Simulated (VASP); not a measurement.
# Na3AlO3 (P6/mmm) in VASP: a series of runs

Runs on Na3AlO3. Level: PBE. Tasks: single point.

Everything below comes from runs of VASP 6.6.1. Logs are shortened: lines on timing, memory, paths and dates and some standing lists are left out, and cuts for length are marked.

**1. The cell of the first run**

Symmetry: P6/mmm, No. 191, hexagonal system. Conventional cell: a = 6.370 Å, b = 6.370 Å, c = 4.171 Å, α = 90.00°, β = 90.00°, γ = 120.00°. Within 2.8 Å of Na (site symmetry mmm) lie 2 O at 2.09 Å. Within 4.2 Å of Al (site symmetry 6/mmm) lie 6 Na at 3.18 Å and 12 O at 3.81 Å and 2 Al at 4.17 Å. O (site symmetry mmm) has 2 Na at 2.09 Å within 2.8 Å.

The cell was generated, and may not be a known phase.

**2. Single point, PBE**

INCAR reads:

```
  ALGO = Normal
  EDIFF = 1E-6
  ENCUT = 600
  GGA = PE
  GGA_COMPAT = False
  ISIF = 2
  ISMEAR = 0
  LASPH = True
  LCHARG = True
  LELF = True
  LREAL = False
  LVHAR = True
  LWAVE = False
  NBANDS = 30
  NELM = 120
  PREC = Accurate
  SIGMA = 0.15
```

KPOINTS reads:

```
k-points
0
Gamma
  3 3 2
```

POSCAR reads:

```
Na3AlO3
1.0
    6.3699358664      0.0000000035      0.0000000000
   -3.1849679363      5.5165262791      0.0000000000
    0.0000000000      0.0000000000      4.1714686017
Na Al O
3 1 3
Direct
    0.5000000000      0.0000000000      0.5000000000
    0.0000000000      0.5000000000      0.5000000000
    0.5000000000      0.5000000000      0.5000000000
    0.0000000000      0.0000000000      0.5000000000
    0.5000000000      0.0000000000      0.0000000000
    0.0000000000      0.5000000000      0.0000000000
    0.5000000000      0.5000000000      0.0000000000
```

Potentials or basis: VASP PAW PBE potentials, release 64 (Na_pv, Al, O).

Run with:

```bash
cat potpaw_PBE.64/Na_pv/POTCAR potpaw_PBE.64/Al/POTCAR potpaw_PBE.64/O/POTCAR > POTCAR
mpirun -np 1 vasp_std > vasp.out
```

OUTCAR:

```text
EDIFF = 1E-6
   ENCUT = 600
   GGA = PE
   ISIF = 2
   ISMEAR = 0
   LASPH = True
   LREAL = False
   NELM = 120
   PREC = Accurate

 ion  position               nearest neighbor table
   1  0.500  0.000  0.500-   5 2.09   5 2.09
   2  0.000  0.500  0.500-   6 2.09   6 2.09
   3  0.500  0.500  0.500-   7 2.09   7 2.09
   4  0.000  0.000  0.500-
   5  0.500  0.000  0.000-   1 2.09   1 2.09
   6  0.000  0.500  0.000-   2 2.09   2 2.09
   7  0.500  0.500  0.000-   3 2.09   3 2.09

  LATTYP: Found a hexagonal cell.
 ALAT       =     6.3699358664
 C/A-ratio  =     0.6548682262

  Lattice vectors:

 A1 = (   6.3699358664,   0.0000000035,   0.0000000000)
 A2 = (  -3.1849679363,   5.5165262791,   0.0000000000)
 A3 = (   0.0000000000,   0.0000000000,   4.1714686017)

Analysis of symmetry for initial positions (statically):
=====================================================================
 Subroutine PRICEL returns:
 Original cell was already a primitive cell.

 Routine SETGRP: Setting up the symmetry group for a
 hexagonal supercell.

 Subroutine GETGRP returns: Found 24 space group operations
 (whereof 24 operations were pure point group operations)
 out of a pool of 24 trial point group operations.

The static configuration has the point symmetry D_6h.

Analysis of symmetry for dynamics (positions and initial velocities):
=====================================================================
 Subroutine PRICEL returns:
 Original cell was already a primitive cell.

 Routine SETGRP: Setting up the symmetry group for a
 hexagonal supercell.

 Subroutine GETGRP returns: Found 24 space group operations
 (whereof 24 operations were pure point group operations)
 out of a pool of 24 trial point group operations.

The dynamic configuration has the point symmetry D_6h.

 Subroutine INISYM returns: Found 24 space group operations
 (whereof 24 operations are pure point group operations),
 and found     1 'primitive' translations

----------------------------------------------------------------------------------------

                                     Primitive cell

  volume of cell :     146.5851

  direct lattice vectors                    reciprocal lattice vectors
     6.369935866  0.000000003  0.000000000     0.156987452  0.090636748  0.000000000
    -3.184967936  5.516526279  0.000000000    -0.000000000  0.181273495  0.000000000
     0.000000000  0.000000000  4.171468602     0.000000000  0.000000000  0.239723727

  length of vectors
     6.369935866  6.369935866  4.171468602     0.181273495  0.181273495  0.239723727

  position of ions in fractional coordinates (direct lattice)
     0.500000000  0.000000000  0.500000000
     0.000000000  0.500000000  0.500000000
     0.500000000  0.500000000  0.500000000
     0.000000000  0.000000000  0.500000000
     0.500000000  0.000000000  0.000000000
     0.000000000  0.500000000  0.000000000
     0.500000000  0.500000000  0.000000000

  ion indices of the primitive-cell ions
   primitive index   ion index
                 1           1
                 2           2
                 3           3
                 4           4
                 5           5
                 6           6
                 7           7

----------------------------------------------------------------------------------------

 KPOINTS: k-points

Automatic generation of k-mesh.
 Grid dimensions read from file:
 generate k-points for:    3    3    2

 Generating k-lattice:

  Cartesian coordinates                     Fractional coordinates (reciprocal lattice)
     0.052329151  0.030212249  0.000000000     0.333333333  0.000000000  0.000000000
    -0.000000000  0.060424498  0.000000000     0.000000000  0.333333333  0.000000000
     0.000000000  0.000000000  0.119861863     0.000000000  0.000000000  0.500000000

  Length of vectors
     0.060424498  0.060424498  0.119861863

  Shift w.r.t. Gamma in fractional coordinates (k-lattice)
     0.000000000  0.000000000  0.000000000

 Subroutine IBZKPT returns following result:
 ===========================================

 Found      6 irreducible k-points:

 Following reciprocal coordinates:
            Coordinates               Weight
  0.000000  0.000000  0.000000      1.000000
  0.333333  0.000000  0.000000      6.000000
  0.333333  0.333333  0.000000      2.000000
  0.000000  0.000000  0.500000      1.000000
  0.333333  0.000000  0.500000      6.000000
  0.333333  0.333333  0.500000      2.000000
   k-points           NKPTS =      6   k-points in BZ     NKDIM =      6   number of bands    NBANDS=     30
   number of dos      NEDOS =    301   number of ions     NIONS =      7
   total plane-waves  NPLWV = 104976
   dimension x,y,z NGX =    54 NGY =   54 NGZ =   36
   dimension x,y,z NGXF=   108 NGYF=  108 NGZF=   72
   ions per type =               3   1   3
   NGX,Y,Z   is equivalent  to a cutoff of  14.09, 14.09, 14.35 a.u.
   NGXF,Y,Z  is equivalent  to a cutoff of  28.19, 28.19, 28.69 a.u.
 SYSTEM =  unknown system
   PREC   = accura    normal or accurate (medium, high low for compatibility)
   ISTART =      0    job   : 0-new  1-cont  2-samecut
   ICHARG =      2    charge: 1-file 2-atom 10-const
   ISPIN  =      1    spin polarized calculation?
   LNONCOLLINEAR =      F non collinear calculations
   LSORBIT =      F    spin-orbit coupling
   LASPH  =      T    aspherical Exc in radial PAW
   ENCUT  =  600.0 eV  44.10 Ry    6.64 a.u.  12.72 12.72  8.33*2*pi/ulx,y,z
   NELM   =    120;   NELMIN=  2; NELMDL= -5     # of ELM steps
   EDIFF  = 0.1E-05   stopping-criterion for ELM
   LREAL  =      F    real-space projection
   EDIFFG = 0.1E-04   stopping-criterion for IOM
   NSW    =      0    number of steps for IOM
   IBRION =     -1    ionic relax: 0-MD 1-quasi-New 2-CG
   NFREE  =      0    steps in history (QN), initial steepest desc. (CG)
   ISIF   =      2    stress and relaxation
   ISYM   =      2    0-nonsym 1-usesym 2-fastsym
   POTIM  = 0.5000    time-step for ionic-motion
   TEBEG  =    0.0;   TEEND  =   0.0 temperature during run
   PSTRESS=    0.0 pullay stress
   NELECT =      42.0000    total number of electrons
   NUPDOWN=      -1.0000    fix difference up-down
   EMIN   =  10.00;   EMAX   =-10.00  energy-range for DOS
   EFERMI =   0.00;   METHOD = LEGACY
   ISMEAR =     0;   SIGMA  =   0.15  broadening in eV -4-tet -1-fermi 0-gaus
   EFERMI_NEDOS =   21; number of points for ismear=-14 and -15
   IALGO  =     38    algorithm
   IMIX   =      4    mixing-type and parameters
     AMIX     =   0.40;   BMIX     =  1.00
     AMIX_MAG =   1.60;   BMIX_MAG =  1.00
  volume/ion in A,a.u.               =      20.94       141.31
  Fermi-wavevector in a.u.,A,eV,Ry     =   1.079265  2.039515 15.848237  1.164813
  Thomas-Fermi vector in A             =   2.215225
   LORBIT       =      0    0 simple, 1 ext, 2 COOP (PROOUT), +10 PAW based schemes
   GGA     = PE    functional components
   LHFCALC =     F    Hartree Fock is set to
   AEXX    =    0.0000 exact exchange contribution
   IVDW    =     0    specifies the selected vdW correction
   LEPSILON=     F    determine dielectric tensor
   LRPA    =     F    only Hartree local field effects (RPA)
 non-spin polarized calculation
 Gauss-broadening in eV      SIGMA  =   0.15
  energy-cutoff  :      600.00
  volume of cell :      146.59
 maximum number of plane-waves:      4929
 NGX is ok and might be reduce to    54

 number of electron      42.0000019 magnetization

 Free energy of the ion-electron system (eV)
  ---------------------------------------------------
  ext. energy  EPLUGINS =         0.00000000
  ---------------------------------------------------
  free energy    TOTEN  =       -20.93472439 eV

  energy without entropy =      -20.87819278  energy(sigma->0) =      -20.90645858

 E-fermi :  -0.3436     XC(G=0):  -7.6611

 val. band max:       -0.3567903792   @ k =   0.3333   0.3333   0.0000
 cond. band min:      -0.3370547905   @ k =   0.0000   0.0000   0.5000
 fundamental gap:      0.0197355887
 Fermi energy:        -0.3435904941

 k-point     1 :       0.0000    0.0000    0.0000
  band No.  band energies     occupation
      1     -22.7659      2.00000
      2     -22.7364      2.00000
      3     -22.7364      2.00000
      4     -22.6756      2.00000
      5     -22.6493      2.00000
      6     -22.6493      2.00000
[... 22 lines left out ...]
     29       6.3249      0.00000
     30       6.7439      0.00000

 k-point     2 :       0.3333    0.0000    0.0000
  band No.  band energies     occupation
      1     -22.7491      2.00000
      2     -22.7271      2.00000
      3     -22.7203      2.00000
      4     -22.6882      2.00000
      5     -22.6762      2.00000
      6     -22.6528      2.00000
[... 22 lines left out ...]
     29       6.7441      0.00000
     30       8.0166      0.00000

 k-point     3 :       0.3333    0.3333    0.0000
  band No.  band energies     occupation
      1     -22.7246      2.00000
      2     -22.7237      2.00000
      3     -22.7236      2.00000
      4     -22.6902      2.00000
      5     -22.6902      2.00000
      6     -22.6618      2.00000
[... 22 lines left out ...]
     29       7.9530      0.00000
     30       7.9530      0.00000

 k-point     4 :       0.0000    0.0000    0.5000
  band No.  band energies     occupation
      1     -22.7641      2.00000
      2     -22.7348      2.00000
      3     -22.7348      2.00000
      4     -22.6745      2.00000
      5     -22.6483      2.00000
      6     -22.6483      2.00000
[... 22 lines left out ...]
     29       6.4337      0.00000
     30       7.3490      0.00000

 k-point     5 :       0.3333    0.0000    0.5000
  band No.  band energies     occupation
      1     -22.7474      2.00000
      2     -22.7256      2.00000
      3     -22.7188      2.00000
      4     -22.6870      2.00000
      5     -22.6750      2.00000
      6     -22.6518      2.00000
[... 22 lines left out ...]
     29       6.5683      0.00000
     30       7.0003      0.00000

 k-point     6 :       0.3333    0.3333    0.5000
  band No.  band energies     occupation
      1     -22.7230      2.00000
      2     -22.7221      2.00000
      3     -22.7221      2.00000
      4     -22.6890      2.00000
      5     -22.6890      2.00000
      6     -22.6607      2.00000
[... 22 lines left out ...]
     29       6.2759      0.00000
     30       7.5720      0.00000

------------------------ aborting loop because EDIFF is reached ----------------------------------------

  FORCE on cell =-STRESS in cart. coord.  units (eV):
  Direction    XX          YY          ZZ          XY          YZ          ZX
  --------------------------------------------------------------------------------------
  -------------------------------------------------------------------------------------
  Total        0.3331234      0.3331234      0.3182702     -0.0000000      0.0000000      0.0000000
  in kB        3.6410445      3.6410445      3.4786991     -0.0000000      0.0000000      0.0000000
  external PRESSURE =       3.5869293 kB  Pullay stress =       0.0000000 kB

 VOLUME and BASIS-vectors are now :
 -----------------------------------------------------------------------------
  energy-cutoff  :      600.00
  volume of cell :      146.59
      direct lattice vectors                 reciprocal lattice vectors
     6.369935866  0.000000003  0.000000000     0.156987452  0.090636748  0.000000000
    -3.184967936  5.516526279  0.000000000    -0.000000000  0.181273495  0.000000000
     0.000000000  0.000000000  4.171468602     0.000000000  0.000000000  0.239723727

 POSITION                                       TOTAL-FORCE (eV/Angst)
 -----------------------------------------------------------------------------------
      3.18497      0.00000      2.08573         0.000000      0.000000      0.000000
     -1.59248      2.75826      2.08573         0.000000      0.000000      0.000000
      1.59248      2.75826      2.08573        -0.000000      0.000000      0.000000
      0.00000      0.00000      2.08573         0.000000      0.000000      0.000000
      3.18497      0.00000      0.00000         0.000000      0.000000      0.000000
     -1.59248      2.75826      0.00000         0.000000      0.000000      0.000000
      1.59248      2.75826      0.00000         0.000000      0.000000      0.000000
 -----------------------------------------------------------------------------------
    total drift:                                0.000000     -0.000000      0.000000

  FREE ENERGIE OF THE ION-ELECTRON SYSTEM (eV)
  ---------------------------------------------------
  free  energy   TOTEN  =       -20.9347243871 eV

  energy  without entropy=      -20.8781927771  energy(sigma->0) =      -20.90645858
```

It took 55 s on 1 thread of Intel Xeon (Emerald Rapids), shared host; peak memory 0.31 GiB.

Results:

- Free energy: -20.9347 eV
- Pressure: 0.4 GPa
- Band gap on the k mesh: zero (bands 21 and 22 overlap by 0.20 eV)

Caveat: the k points lie up to 0.75 Å⁻¹ apart; semilocal functionals underestimate gaps, and a narrow one can read as zero.

**3. Single point, PBE**

This run uses another cell than the first one, of 14.83 Å³/atom.

INCAR reads:

```
PREC     = Accurate       # precision mode
ENCUT    = 600            # plane-wave cutoff, eV
EDIFF    = 1E-6           # SCF threshold, eV
ISMEAR   = 0              # smearing method
SIGMA    = 0.15           # smearing width, eV
LREAL    = F              # projectors in reciprocal space
LASPH    = T              # aspherical terms in the spheres
NELM     = 120            # most SCF steps
ALGO     = Normal         # electronic algorithm
ISIF     = 2              # what is computed and relaxed
LWAVE    = F              # write WAVECAR
LCHARG   = T              # write CHGCAR
GGA      = PE             # functional
LELF     = T              # ELF
LVHAR    = T            
NBANDS   = 30             # bands
GGA_COMPAT= F
```

KPOINTS reads:

```
Automatic mesh
0
Gamma
  3 3 2
```

POSCAR reads:

```
Na3AlO3
1.0
    5.1706369806     -0.0000000033      0.0000000000
   -2.5853184874      4.4779029806      0.0000000000
    0.0000000000      0.0000000000      4.4828960367
Na Al O
3 1 3
Direct
    0.3333333333      0.6666666667      0.0000000000
    0.6666666667      0.3333333333      0.0000000000
    0.0000000000      0.0000000000      0.5000000000
    0.0000000000      0.0000000000      0.0000000000
    0.5000000000      0.0000000000      0.5000000000
    0.0000000000      0.5000000000      0.5000000000
    0.5000000000      0.5000000000      0.5000000000
```

Potentials or basis: VASP PAW PBE potentials, release 64 (Na_pv, Al, O).

Run with:

```bash
cat potpaw_PBE.64/Na_pv/POTCAR potpaw_PBE.64/Al/POTCAR potpaw_PBE.64/O/POTCAR > POTCAR
mpirun -np 1 vasp_std > vasp.out
```

OUTCAR:

```text
PREC = Accurate
   ENCUT = 600
   EDIFF = 1E-6
   ISMEAR = 0
   LREAL = F
   LASPH = T
   NELM = 120
   ISIF = 2
   GGA = PE

 ion  position               nearest neighbor table
   1  0.333  0.667  0.000-   4 2.99   4 2.99   4 2.99
   2  0.667  0.333  0.000-   4 2.99   4 2.99   4 2.99
   3  0.000  0.000  0.500-   4 2.24   4 2.24
   4  0.000  0.000  0.000-   3 2.24   3 2.24   1 2.99   2 2.99   1 2.99   2 2.99   2 2.99   1 2.99

   5  0.500  0.000  0.500-
   6  0.000  0.500  0.500-
   7  0.500  0.500  0.500-

  LATTYP: Found a hexagonal cell.
[... 385 lines left out ...]
  -------------------------------------------------------------------------------------
  Total        0.2170001      0.2170001      0.0171982      0.0000000      0.0000000      0.0000000
  in kB        3.3496012      3.3496012      0.2654702      0.0000000      0.0000000      0.0000000
  external PRESSURE =       2.3215575 kB  Pullay stress =       0.0000000 kB

 VOLUME and BASIS-vectors are now :
 -----------------------------------------------------------------------------
  energy-cutoff  :      600.00
  volume of cell :      103.80
      direct lattice vectors                 reciprocal lattice vectors
     5.170636981 -0.000000003  0.000000000     0.193399770  0.111659409  0.000000000
    -2.585318487  4.477902981  0.000000000     0.000000000  0.223318818  0.000000000
     0.000000000  0.000000000  4.482896037     0.000000000  0.000000000  0.223070085

 POSITION                                       TOTAL-FORCE (eV/Angst)
 -----------------------------------------------------------------------------------
      0.00000      2.98527      0.00000        -0.000000     -0.000000     -0.000000
      2.58532      1.49263      0.00000         0.000000      0.000000      0.000000
      0.00000      0.00000      2.24145         0.000000      0.000000      0.000000
      0.00000      0.00000      0.00000         0.000000      0.000000      0.000000
      2.58532     -0.00000      2.24145         0.000000      0.000000      0.000000
     -1.29266      2.23895      2.24145         0.000000      0.000000      0.000000
      1.29266      2.23895      2.24145         0.000000      0.000000      0.000000
 -----------------------------------------------------------------------------------
    total drift:                               -0.000000      0.000000      0.000000

  FREE ENERGIE OF THE ION-ELECTRON SYSTEM (eV)
  ---------------------------------------------------
  free  energy   TOTEN  =       -20.7623351753 eV

  energy  without entropy=      -20.7117975847  energy(sigma->0) =      -20.73706638
```

stdout:

```text
POSCAR found type information on POSCAR NaAlO
 POSCAR found :  3 types and       7 ions
 scaLAPACK will be used
 LDA part: xc-table for (Slater+PW92), standard interpolation
 POSCAR, INCAR and KPOINTS ok, starting setup
 FFT: planning ... GRIDC
 FFT: planning ... GRID_SOFT
 FFT: planning ... GRID
 WAVECAR not read
 entering main loop
```

It took 38 s on 1 thread of Intel Xeon (Emerald Rapids), shared host; peak memory 0.24 GiB.

Results:

| Quantity | Value |
| --- | --- |
| Free energy | -20.7623 eV |
| Pressure | 0.2 GPa |
| Band gap on the k mesh | zero (bands 21 and 22 overlap by 0.46 eV) |

Caveat: the k points lie up to 0.70 Å⁻¹ apart; semilocal functionals underestimate gaps, and a narrow one can read as zero.

**4. Single point, PBE**

This run uses another cell than the first one, of 22.98 Å³/atom.

INCAR reads:

```
SYSTEM = Na3AlO3
PREC = Accurate
ENCUT = 600
EDIFF = 1E-6
ISMEAR = 0
SIGMA = 0.15
LREAL = .FALSE.
LASPH = .TRUE.
NELM = 120
ALGO = Normal
ISIF = 2
LWAVE = .FALSE.
LCHARG = .FALSE.
GGA = PE
NBANDS = 30
GGA_COMPAT = .FALSE.
```

KPOINTS reads:

```
Automatic mesh
0
G
  3 3 3
  0 0 0
```

POSCAR reads:

```
Na3AlO3
1.0
    7.3631595678      0.0000000000      0.0000000000
   -3.6815797839      6.3766832379      0.0000000000
    0.0000000000      0.0000000000      3.4262036466
Na Al O
3 1 3
Direct
    0.5000000000      0.0000000000      0.5000000000
    0.0000000000      0.5000000000      0.5000000000
    0.5000000000      0.5000000000      0.5000000000
    0.0000000000      0.0000000000      0.5000000000
    0.3333333333      0.6666666667      0.5000000000
    0.6666666667      0.3333333333      0.5000000000
    0.0000000000      0.0000000000      0.0000000000
```

Run with:

```bash
cat potpaw_PBE.64/Na_pv/POTCAR potpaw_PBE.64/Al/POTCAR potpaw_PBE.64/O/POTCAR > POTCAR
mpirun -np 1 vasp_std > vasp.out
```

It took 41 s on 1 thread of Intel Xeon 8481C, shared host; peak memory 0.31 GiB.

It converged, with:

```
Free energy            : -28.2110 eV
Pressure               : 0.3 GPa
Band gap on the k mesh : zero (filled and empty bands touch)
```

Stress tensor (GPa, compression positive):
```
0.40 0.00 0.00
0.00 0.40 0.00
0.00 0.00 0.15
```

Levels at points of the mesh, in eV from the Fermi level:
| k point | band 19 | band 20 | band 21 | band 22 | band 23 | band 24 |
| --- | --- | --- | --- | --- | --- | --- |
| (0.00, 0.00, 0.00) | -0.82 | -0.82 | 0.00 | 0.02 | 2.56 | 2.56 |

Caveat: the k points lie up to 0.61 Å⁻¹ apart; semilocal functionals underestimate gaps, and a narrow one can read as zero.

[end of part 1 of 2]

The gap in the log of VASP goes by the Fermi energy; the results here count the filled bands.